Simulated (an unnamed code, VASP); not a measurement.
## Two plane-wave programs on GaN

```
Ga N
1.0
     0.00000    2.25350    2.25350
     2.25350    0.00000    2.25350
     2.25350    2.25350    0.00000
Ga N
1 1
Cartesian
  0.0000 0.0000 0.0000
  3.3803 3.3803 3.3803
```

Alike in both runs: task single point; functional B3LYP; k mesh 4 × 4 × 4; no spin polarisation.

|  | VASP | unnamed code |
| --- | --- | --- |
| version | VASP 6.6.1 | unnamed code |
| potentials or method | VASP PAW PBE potentials, release 64 (Ga_d, N), cutoff 520 eV | plane waves, PAW |
| occupations | gaussian, width 0.01 eV | fixed |
| valence electrons in the cell | 18 | 18 |

The unnamed code gave:

```
gap on the k mesh at the Fermi level (eV) : 3.43
```

Q: What did VASP give for the same quantities?

A: gap on the k mesh at the Fermi level (eV): 3.47.

VASP's potentials were made for PBE, not for B3LYP.

The k mesh is coarse, so the values compare programs but aren't converged.

Time and hardware:

|  | VASP | unnamed code |
| --- | --- | --- |
| wall time | not given | 4.1 s |
| run on | 1 core | 1 thread |
| processor | Intel Xeon 8259CL | Arm Neoverse V2 |
| launch command | `mpirun -np 1 vasp_std > vasp.out` | not recorded |

Each time is that of a single run on a shared host, so it is rough. A time includes anything else that the run computed. The unnamed code was a development build. These times show the scale of the cost.
